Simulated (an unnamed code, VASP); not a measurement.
## LiC2: VASP beside the unnamed code

```xyz
3
Lattice="2.6800 0.0000 0.0000 -1.3400 2.3209 0.0000 0.0000 0.0000 4.2247" Properties=species:S:1:pos:R:3 pbc="T T T"
Li    0.0000    0.0000    0.0000
C     1.3400    0.7736    3.0627
C     1.3400    0.7736    1.1619
```

Alike in both runs: task relaxation of cell and atoms; functional PBE; k mesh 6 × 6 × 4; occupations gaussian, width 0.1 eV; no spin polarisation.

|  | VASP | unnamed code |
| --- | --- | --- |
| version | VASP 6.6.1 | unnamed code |
| potentials or method | VASP PAW PBE potentials, release 64 (Li_sv, C_h), cutoff 1300 eV | scalar-relativistic, plane waves, PAW |
| valence electrons in the cell | 11 | 11 |

|  | VASP | unnamed code | unnamed code less VASP |
| --- | --- | --- | --- |
| gap on the k mesh at the Fermi level, each at its own relaxed structure (eV) | none | none | - |
| relaxed volume (Å³/atom) | 11.91 | 11.99 | +0.074 |
| relaxed length of the cell vector where the two differ most in proportion (Å) | 3.111 | 3.126 | +0.0148 |

A gap of «none» marks a metal or a gap that the smearing closes.

The k mesh is coarse, so the values compare programs but aren't converged. Noted on VASP's run: the volume moved by over 15 %.

Time and hardware:

- unnamed code: 17 s of wall time on 1 thread of an Arm Neoverse V1, started by `dft run input.yaml --threads 1 --pin off --max-ram 2560MiB --backend cpu --events-out ev --progress --plain --runs-dir out`.

Each run was timed once on a shared host, so it is rough. The unnamed code's time covers its whole relaxation, of 18 steps. The unnamed code was a development build. These times show the scale of the cost.
